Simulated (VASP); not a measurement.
# Mg3PtN (Pm-3m) in VASP: single point with PBE

Aim: the single point of Mg3PtN with PBE.

All numbers are computed with VASP 6.6.1; they aren't measurements. Logs are shortened: lines on timing, memory, paths and dates and some standing lists are left out, and cuts for length are marked.

## (1) The cell of the first run

It takes space group Pm-3m (No. 221, cubic). The conventional cell has a = 4.164 Å, b = 4.164 Å, c = 4.164 Å, α = 90.00°, β = 90.00°, γ = 90.00°. Pt (site symmetry m-3m) has 12 Mg at 2.94 Å and 8 N at 3.61 Å within 3.9 Å. Within 2.8 Å of Mg (site symmetry 4/mmm) lie 2 N at 2.08 Å. Within 2.8 Å of N (site symmetry m-3m) lie 6 Mg at 2.08 Å.

## (2) Single point, PBE

File POSCAR:

```
Mg3PtN
1.0
    4.1635920000      0.0000000000      0.0000000000
    0.0000000000      4.1635920000      0.0000000000
    0.0000000000      0.0000000000      4.1635920000
Pt Mg N
1 3 1
Direct
    0.0000000000      0.0000000000      0.0000000000
    0.0000000000      0.5000000000      0.5000000000
    0.5000000000      0.0000000000      0.5000000000
    0.5000000000      0.5000000000      0.0000000000
    0.5000000000      0.5000000000      0.5000000000
```

File INCAR.step1:

```
SYSTEM = Mg3PtN
  PREC = Accurate
  ENCUT = 520
  EDIFF = 1E-6
  ISMEAR = -1
  SIGMA = 0.1
  LREAL = .FALSE.
  LASPH = .TRUE.
  NELM = 120
  ALGO = Normal
  ISIF = 2
  LWAVE = .FALSE.
  LCHARG = .TRUE.
  LMAXMIX = 4
  GGA = PE
  NBANDS = 18
  GGA_COMPAT = .FALSE.
  NEDOS = 2001
  LORBIT = 11
```

File KPOINTS.step1:

```
regular mesh
0
G
  8 8 8
  0 0 0
```

File INCAR.step2:

```
SYSTEM = Mg3PtN
  PREC = Accurate
  ENCUT = 520
  EDIFF = 1E-6
  ISMEAR = -5
  SIGMA = 0.1
  LREAL = .FALSE.
  LASPH = .TRUE.
  NELM = 120
  ALGO = Normal
  ISIF = 2
  LWAVE = .FALSE.
  LCHARG = .FALSE.
  LMAXMIX = 4
  GGA = PE
  LORBIT = 11
  NBANDS = 18
  NEDOS = 2001
  ICHARG = 11
  GGA_COMPAT = .FALSE.
```

File KPOINTS.step2:

```
regular mesh
0
G
  12 12 12
  0 0 0
```

Potentials or basis: VASP PAW PBE potentials, release 64 (Pt, Mg, N).

Command:

```sh
$ cat potpaw_PBE.64/Pt/POTCAR potpaw_PBE.64/Mg/POTCAR potpaw_PBE.64/N/POTCAR > POTCAR
$ cp INCAR.step1 INCAR
$ cp KPOINTS.step1 KPOINTS
$ mpirun -np 1 vasp_std > vasp.out
$ cp INCAR.step2 INCAR
$ cp KPOINTS.step2 KPOINTS
$ mpirun -np 1 vasp_std > vasp.out
```

OUTCAR:

```text
SYSTEM = Mg3PtN
   PREC = Accurate
   ENCUT = 520
   EDIFF = 1E-6
   ISMEAR = -5
   LREAL = .FALSE.
   LASPH = .TRUE.
   NELM = 120
   ISIF = 2
   GGA = PE
   LORBIT = 11
   ICHARG = 11

 ion  position               nearest neighbor table
   1  0.000  0.000  0.000-   2 2.94   3 2.94   4 2.94   2 2.94   3 2.94   2 2.94   4 2.94   2 2.94
                             3 2.94   4 2.94   3 2.94   4 2.94
   2  0.000  0.500  0.500-   5 2.08   5 2.08   4 2.94   1 2.94   1 2.94   4 2.94   1 2.94   3 2.94
                             1 2.94   3 2.94   4 2.94   3 2.94   4 2.94   3 2.94
   3  0.500  0.000  0.500-   5 2.08   5 2.08   4 2.94   1 2.94   1 2.94   4 2.94   2 2.94   4 2.94
                             2 2.94   4 2.94   1 2.94   2 2.94   1 2.94   2 2.94
   4  0.500  0.500  0.000-   5 2.08   5 2.08   3 2.94   1 2.94   2 2.94   3 2.94   2 2.94   1 2.94
                             3 2.94   3 2.94   1 2.94   2 2.94   2 2.94   1 2.94
   5  0.500  0.500  0.500-   2 2.08   3 2.08   4 2.08   4 2.08   3 2.08   2 2.08

  LATTYP: Found a simple cubic cell.
 ALAT       =     4.1635920000

  Lattice vectors:

 A1 = (   4.1635920000,   0.0000000000,   0.0000000000)
 A2 = (   0.0000000000,   4.1635920000,   0.0000000000)
 A3 = (   0.0000000000,   0.0000000000,   4.1635920000)

Analysis of symmetry for initial positions (statically):
=====================================================================
 Subroutine PRICEL returns:
 Original cell was already a primitive cell.

 Routine SETGRP: Setting up the symmetry group for a
 simple cubic supercell.

 Subroutine GETGRP returns: Found 48 space group operations
 (whereof 48 operations were pure point group operations)
 out of a pool of 48 trial point group operations.

The static configuration has the point symmetry O_h .

Analysis of symmetry for dynamics (positions and initial velocities):
=====================================================================
 Subroutine PRICEL returns:
 Original cell was already a primitive cell.

 Routine SETGRP: Setting up the symmetry group for a
 simple cubic supercell.

 Subroutine GETGRP returns: Found 48 space group operations
 (whereof 48 operations were pure point group operations)
 out of a pool of 48 trial point group operations.

The dynamic configuration has the point symmetry O_h .

 Subroutine INISYM returns: Found 48 space group operations
 (whereof 48 operations are pure point group operations),
 and found     1 'primitive' translations

----------------------------------------------------------------------------------------

                                     Primitive cell

  volume of cell :      72.1779

  direct lattice vectors                    reciprocal lattice vectors
     4.163592000  0.000000000  0.000000000     0.240177232  0.000000000  0.000000000
     0.000000000  4.163592000  0.000000000     0.000000000  0.240177232  0.000000000
     0.000000000  0.000000000  4.163592000     0.000000000  0.000000000  0.240177232

  length of vectors
     4.163592000  4.163592000  4.163592000     0.240177232  0.240177232  0.240177232

  position of ions in fractional coordinates (direct lattice)
     0.000000000  0.000000000  0.000000000
     0.000000000  0.500000000  0.500000000
     0.500000000  0.000000000  0.500000000
     0.500000000  0.500000000  0.000000000
     0.500000000  0.500000000  0.500000000

  ion indices of the primitive-cell ions
   primitive index   ion index
                 1           1
                 2           2
                 3           3
                 4           4
                 5           5

----------------------------------------------------------------------------------------

 KPOINTS: regular mesh

Automatic generation of k-mesh.
 Grid dimensions read from file:
 generate k-points for:   12   12   12

 Generating k-lattice:

  Cartesian coordinates                     Fractional coordinates (reciprocal lattice)
     0.020014769  0.000000000  0.000000000     0.083333333  0.000000000  0.000000000
     0.000000000  0.020014769  0.000000000     0.000000000  0.083333333  0.000000000
     0.000000000  0.000000000  0.020014769     0.000000000  0.000000000  0.083333333

  Length of vectors
     0.020014769  0.020014769  0.020014769

  Shift w.r.t. Gamma in fractional coordinates (k-lattice)
     0.000000000  0.000000000  0.000000000

 TETIRR: Found    854 inequivalent tetrahedra from    10368

 Subroutine IBZKPT returns following result:
 ===========================================

 Found     84 irreducible k-points:

 Following reciprocal coordinates:
            Coordinates               Weight
  0.000000  0.000000  0.000000      1.000000
  0.083333  0.000000  0.000000      6.000000
  0.166667  0.000000  0.000000      6.000000
  0.250000  0.000000  0.000000      6.000000
  0.333333  0.000000  0.000000      6.000000
  0.416667  0.000000  0.000000      6.000000
[... 16 lines left out ...]
  0.333333  0.333333  0.000000     12.000000
  0.416667  0.333333  0.000000     24.000000
 [... further k-points ...]
   k-points           NKPTS =     84   k-points in BZ     NKDIM =     84   number of bands    NBANDS=     18
   number of dos      NEDOS =   2001   number of ions     NIONS =      5
   total plane-waves  NPLWV =  32768
   dimension x,y,z NGX =    32 NGY =   32 NGZ =   32
   dimension x,y,z NGXF=    64 NGYF=   64 NGZF=   64
   ions per type =               1   3   1
   NGX,Y,Z   is equivalent  to a cutoff of  12.78, 12.78, 12.78 a.u.
   NGXF,Y,Z  is equivalent  to a cutoff of  25.55, 25.55, 25.55 a.u.
 SYSTEM =  Mg3PtN
   PREC   = accura    normal or accurate (medium, high low for compatibility)
   ISTART =      0    job   : 0-new  1-cont  2-samecut
   ICHARG =     11    charge: 1-file 2-atom 10-const
   ISPIN  =      1    spin polarized calculation?
   LNONCOLLINEAR =      F non collinear calculations
   LSORBIT =      F    spin-orbit coupling
   LASPH  =      T    aspherical Exc in radial PAW
   ENCUT  =  520.0 eV  38.22 Ry    6.18 a.u.   7.74  7.74  7.74*2*pi/ulx,y,z
   NELM   =    120;   NELMIN=  2; NELMDL=  0     # of ELM steps
   EDIFF  = 0.1E-05   stopping-criterion for ELM
   LREAL  =      F    real-space projection
   EDIFFG = 0.1E-04   stopping-criterion for IOM
   NSW    =      0    number of steps for IOM
   IBRION =     -1    ionic relax: 0-MD 1-quasi-New 2-CG
   NFREE  =      0    steps in history (QN), initial steepest desc. (CG)
   ISIF   =      2    stress and relaxation
   ISYM   =      2    0-nonsym 1-usesym 2-fastsym
   POTIM  = 0.5000    time-step for ionic-motion
   TEBEG  =    0.0;   TEEND  =   0.0 temperature during run
   PSTRESS=    0.0 pullay stress
   NELECT =      21.0000    total number of electrons
   NUPDOWN=      -1.0000    fix difference up-down
   EMIN   =  10.00;   EMAX   =-10.00  energy-range for DOS
   EFERMI =   0.00;   METHOD = LEGACY
   ISMEAR =    -5;   SIGMA  =   0.10  broadening in eV -4-tet -1-fermi 0-gaus
   EFERMI_NEDOS =   21; number of points for ismear=-14 and -15
   IALGO  =     38    algorithm
   IMIX   =      4    mixing-type and parameters
     AMIX     =   0.40;   BMIX     =  1.00
     AMIX_MAG =   1.60;   BMIX_MAG =  1.00
  volume/ion in A,a.u.               =      14.44        97.42
  Fermi-wavevector in a.u.,A,eV,Ry     =   1.084792  2.049959 16.010975  1.176773
  Thomas-Fermi vector in A             =   2.220890
   LORBIT       =     11    0 simple, 1 ext, 2 COOP (PROOUT), +10 PAW based schemes
   GGA     = PE    functional components
   LHFCALC =     F    Hartree Fock is set to
   AEXX    =    0.0000 exact exchange contribution
   IVDW    =     0    specifies the selected vdW correction
   LEPSILON=     F    determine dielectric tensor
   LRPA    =     F    only Hartree local field effects (RPA)
 non-spin polarized calculation
 Fermi weights with tetrahedron method with Bloechl corrections
  energy-cutoff  :      520.00
  volume of cell :       72.18
 maximum number of plane-waves:      1980
 NGX is ok and might be reduce to    32

 number of electron      20.9999999 magnetization

 Free energy of the ion-electron system (eV)
  ---------------------------------------------------
  ext. energy  EPLUGINS =         0.00000000
  ---------------------------------------------------
  free energy    TOTEN  =       -22.20620827 eV

  energy without entropy =      -22.20620827  energy(sigma->0) =      -22.20620827

 E-fermi :   5.4828     XC(G=0): -10.5212

 val. band max:        5.4583423554   @ k =   0.4167   0.3333   0.2500
 cond. band min:       5.4181923363   @ k =   0.5000   0.4167   0.4167
 fundamental gap:     -0.0401500191
 Fermi energy:         5.4827667911

 k-point     1 :       0.0000    0.0000    0.0000
  band No.  band energies     occupation
      1      -8.9643      2.00000
      2      -0.5170      2.00000
      3       1.8284      2.00000
      4       1.8284      2.00000
      5       1.8284      2.00000
      6       2.0206      2.00000
[... 10 lines left out ...]
     17      14.2249      0.00000
     18      14.2262      0.00000

 k-point     2 :       0.0833    0.0000    0.0000
  band No.  band energies     occupation
      1      -8.9504      2.00000
      2      -0.5552      2.00000
      3       1.6833      2.00000
      4       1.8004      2.00000
      5       1.8004      2.00000
      6       2.0320      2.00000
[... 10 lines left out ...]
     17      13.7777      0.00000
     18      14.0151      0.00000

 k-point     3 :       0.1667    0.0000    0.0000
  band No.  band energies     occupation
      1      -8.9120      2.00000
      2      -0.6765      2.00000
      3       1.6466      2.00000
      4       1.7309      2.00000
      5       1.7309      2.00000
      6       2.0636      2.00000
[... 10 lines left out ...]
     17      13.5012      0.00000
     18      13.5091      0.00000

 k-point     4 :       0.2500    0.0000    0.0000
  band No.  band energies     occupation
      1      -8.8583      2.00000
      2      -0.8668      2.00000
      3       1.6475      2.00000
      4       1.6475      2.00000
      5       1.8312      2.00000
      6       2.1076      2.00000
[... 375 lines left out ...]
      4       1.7480      2.00000
      5       2.1492      2.00000
      6       2.4626      2.00000
[... 10 lines left out ...]
     17      12.8555      0.00000
     18      14.0843      0.00000

 k-point    23 :       0.3333    0.3333    0.0000
  band No.  band energies     occupation
      1      -8.6726      2.00000
      2      -0.4868      2.00000
      3       0.5956      2.00000
      4       1.8239      2.00000
      5       2.0656      2.00000
      6       2.3650      2.00000
[... 10 lines left out ...]
     17      13.6570      0.00000
     18      14.1810      0.00000

 k-point    24 :       0.4167    0.3333    0.0000
  band No.  band energies     occupation
      1      -8.6394      2.00000
      2      -0.3828      2.00000
      3       0.5791      2.00000
      4       1.8933      2.00000
      5       1.9191      2.00000
      6       2.3493      2.00000
[... 10 lines left out ...]
     17      13.4388      0.00000
     18      13.6981      0.00000

 [... further k-points ...]

------------------------ aborting loop because EDIFF is reached ----------------------------------------

  FORCE on cell =-STRESS in cart. coord.  units (eV):
  Direction    XX          YY          ZZ          XY          YZ          ZX
  --------------------------------------------------------------------------------------
  -------------------------------------------------------------------------------------
  Total        1.1873149      1.1873149      1.1873149     -0.0000000      0.0000000      0.0000000
  in kB       26.3555455     26.3555455     26.3555455     -0.0000000      0.0000000      0.0000000
  external PRESSURE =      26.3555455 kB  Pullay stress =       0.0000000 kB

 VOLUME and BASIS-vectors are now :
 -----------------------------------------------------------------------------
  energy-cutoff  :      520.00
  volume of cell :       72.18
      direct lattice vectors                 reciprocal lattice vectors
     4.163592000  0.000000000  0.000000000     0.240177232  0.000000000  0.000000000
     0.000000000  4.163592000  0.000000000     0.000000000  0.240177232  0.000000000
     0.000000000  0.000000000  4.163592000     0.000000000  0.000000000  0.240177232

 POSITION                                       TOTAL-FORCE (eV/Angst)
 -----------------------------------------------------------------------------------
      0.00000      0.00000      0.00000         0.000000      0.000000      0.000000
      0.00000      2.08180      2.08180         0.000000      0.000000      0.000000
      2.08180      0.00000      2.08180         0.000000      0.000000      0.000000
      2.08180      2.08180      0.00000         0.000000      0.000000      0.000000
      2.08180      2.08180      2.08180         0.000000      0.000000      0.000000
 -----------------------------------------------------------------------------------
    total drift:                                0.000000     -0.000000      0.000000

  FREE ENERGIE OF THE ION-ELECTRON SYSTEM (eV)
  ---------------------------------------------------
  free  energy   TOTEN  =       -22.2062082685 eV

  energy  without entropy=      -22.2062082685  energy(sigma->0) =      -22.20620827

 total charge

# of ion       s       p       d       tot
------------------------------------------
    1        0.787   0.265   8.232   9.285
    2        0.179   0.173   0.053   0.404
    3        0.179   0.173   0.053   0.404
    4        0.179   0.173   0.053   0.404
    5        1.263   2.479   0.000   3.741
--------------------------------------------------
tot          2.587   3.262   8.390  14.239
```

Wall time 72 s (1 thread of Intel Xeon 8481C, shared host); peak memory 0.26 GiB.

Results:

- Valence electrons inside the program's atomic spheres: Pt 9.29; Mg 0.40; N 3.74

Levels at points of the mesh, in eV from the Fermi level:
| k point | band 6 | band 7 | band 8 | band 9 | band 10 | band 11 | band 12 | band 13 | band 14 | band 15 |
| --- | --- | --- | --- | --- | --- | --- | --- | --- | --- | --- |
| (0.00, 0.00, 0.00) | -3.46 | -3.46 | -2.48 | -2.48 | -2.48 | 3.68 | 3.68 | 3.68 | 4.89 | 4.89 |
| (0.50, 0.00, 0.00) | -2.42 | -2.25 | -2.21 | -1.93 | -1.93 | -1.40 | 2.62 | 2.62 | 5.27 | 6.41 |
| (0.50, 0.50, 0.00) | -3.25 | -2.80 | -2.80 | -2.03 | -2.02 | 0.67 | 0.67 | 4.37 | 5.07 | 6.61 |
| (0.50, 0.50, 0.50) | -2.02 | -1.87 | -1.87 | -1.87 | -1.86 | -1.17 | -1.17 | -1.17 | 6.46 | 6.46 |

Caveat: spin-orbit coupling is left out, which moves the levels of the heavy elements.
